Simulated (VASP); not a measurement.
WS2, 3 atoms in the cell. Symmetry: R3m, No. 160, trigonal system. The conventional cell has a = 3.032 Å, b = 3.032 Å, c = 18.490 Å, α = 90.00°, β = 90.00°, γ = 120.00°. Within 3.1 Å of W (site symmetry 3m) lie 6 S at 2.34 to 2.36 Å and 6 W at 3.03 Å. Within 3.2 Å of S (site symmetry 3m) lie 3 W at 2.34 Å and 7 S at 3.03 to 3.13 Å. S (site symmetry 3m) has 3 W at 2.36 Å and 7 S at 3.03 to 3.13 Å within 3.2 Å.  This cell differs from its parent crystal: strain -0.040 along x and y, +0.000 along z.

```yaml
Program: VASP 6.6.1
Task: single point
Functional: PBEsol
Potentials_or_basis: VASP PAW PBE potentials, release 64 (W_sv, S)
Cutoff: 520 eV
k_mesh: 12 × 12 × 12
Occupations: gaussian, width 0.05 eV
Spin: no spin polarisation
Dipole_correction: no
Further_INCAR_settings: ALGO = Normal; EDIFF = 1e-07; NBANDS = 20
```

Potentials or basis: VASP PAW PBE potentials, release 64 (W_sv, S).

The run is started by

```console
$ cat potpaw_PBE.64/W_sv/POTCAR potpaw_PBE.64/S/POTCAR > POTCAR
$ mpirun -np 1 vasp_std > vasp.out
```

Hardware: 1 thread of Intel(R) Xeon(R) 6975P-C (Granite Rapids), with other jobs on the host.

Task: Estimate the wall time of this run.

Result: Wall time 3.6 min on 1 thread of Intel(R) Xeon(R) 6975P-C (Granite Rapids), on a shared host, peak memory 0.43 GiB. Counts: scf iterations 15, k points 189.
